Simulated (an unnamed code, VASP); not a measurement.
## MgO: VASP beside the unnamed code

The input INCAR:

```
PREC = Accurate
ENCUT = 600
EDIFF = 1E-7
ISMEAR = 0
SIGMA = 0.02
LREAL = False
LASPH = True
NELM = 120
ALGO = Normal
ISIF = 3
LWAVE = False
LCHARG = False
GGA = CA
IBRION = 2
NSW = 100
EDIFFG = -0.002
GGA_COMPAT = False
NELMIN = 4
```

Contents of KPOINTS:

```
regular mesh
0
Gamma
  10 10 10
```

POSCAR

```
MgO
1.0
    0.0000000000      2.1100000000      2.1100000000
    2.1100000000      0.0000000000      2.1100000000
    2.1100000000      2.1100000000      0.0000000000
Mg O
1 1
Direct
    0.0000000000      0.0000000000      0.0000000000
    0.5000000000      0.5000000000      0.5000000000
```

Input for the unnamed code:

```yaml
crystal:
  lattice:
    - [0.0, 2.11, 2.11]
    - [2.11, 0.0, 2.11]
    - [2.11, 2.11, 0.0]
  atoms:
    - { symbol: Mg, position: [0.0, 0.0, 0.0] }
    - { symbol: O, position: [0.5, 0.5, 0.5] }
basis:
  ecutwfc: 420
kpoints:
  mp_grid: { grid: [10, 10, 10] }
hamiltonian:
  xc: lda
  pseudopotentials: { kind: paw, paw: { folder: soft_1 } }
scf:
  occupations: { method: gaussian, width: 0.02 }
output:
  forces: true
  stress: true
  eigenvalues: true
relax:
  adjacent_minimum: "off"
  f_tol: 0.002
  max_steps: 80
  cell: { stress_tol: 0.02 }
```

Alike in both runs: task relaxation of cell and atoms; functional LDA; k mesh 10 × 10 × 10; occupations gaussian, width 0.02 eV; no spin polarisation.

```csv
,VASP,unnamed code
version,VASP 6.6.1,unnamed code
potentials or method,"VASP PAW LDA potentials, release 64 (Mg, O), cutoff 600 eV","scalar-relativistic, plane waves, PAW"
valence electrons in the cell,8,16
```

VASP gave:

```
gap on the k mesh at the Fermi level, each at its own relaxed structure (eV) : 5.15
relaxed volume (Å³/atom)                                                     : 8.89
relaxed cell length with the largest relative difference (Å)                 : 2.930
```

**Question.** Which values does the unnamed code return?

**Answer.** gap on the k mesh at the Fermi level, each at its own relaxed structure (eV): 5.03; relaxed volume (Å³/atom): 9.00; relaxed cell length with the largest relative difference (Å): 2.942.

LDA's correlation is that of Perdew and Zunger in VASP and of Perdew and Wang (1992) in the unnamed code. VASP's potentials hold 8 valence electrons a cell and the unnamed code's 16, so a difference there can come from the potentials and not from the codes.

Time and hardware:

- unnamed code: 2.6 s of wall time on 4 threads of an Intel Xeon Platinum 8488C (Sapphire Rapids), started by `dft run input.yaml --threads 4 --pin off --max-ram 11264MiB --backend cpu --events-out ev --progress --plain --runs-dir out`.

Each run was timed once on a shared host, so it is rough. The unnamed code's time covers its whole relaxation, of 7 steps. The unnamed code was a development build. These times show the scale of the cost.
